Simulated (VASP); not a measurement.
Co:

```
Co
1.0
     2.42738    0.00000    0.00000
    -1.21369    2.10217    0.00000
     0.00000    0.00000    3.92305
Co
2
Direct
  0.33333 0.66667 0.25000
  0.66667 0.33333 0.75000
```

Base run:

- Program: VASP 6.6.1
- Functional: LDA
- Potentials or basis: VASP PAW LDA potentials, release 64 (Co_sv)
- Cutoff: 690 eV
- k mesh: 15 × 15 × 8
- Occupations: methfessel-paxton, width 0.01 eV
- Spin: collinear spin, ferromagnetic start
- Starting moments: [1.558, 1.558] μB

Its results: pressure -1.1 GPa; net moment 3.02 μB per cell; site moments Co +1.54 μB.

Q: The run is repeated on the same cell with these changes: occupations from methfessel-paxton, width 0.01 eV to gaussian, width 0.3 eV. What comes out?

A: Pressure -2.3 GPa; net moment 2.80 μB per cell; site moments Co +1.43 μB.

Caveats: so wide a smearing shifts energies and pressures (at least some runs).

Of two timed runs behind this (LDA single point; inputs of 2 atoms), the shorter took 1.7 min of wall time and the longer 3.6 min, on one MPI rank of AMD EPYC 7R43 (Zen 3) or Intel Xeon Platinum 8488C (Sapphire Rapids). The hosts were shared with other jobs.
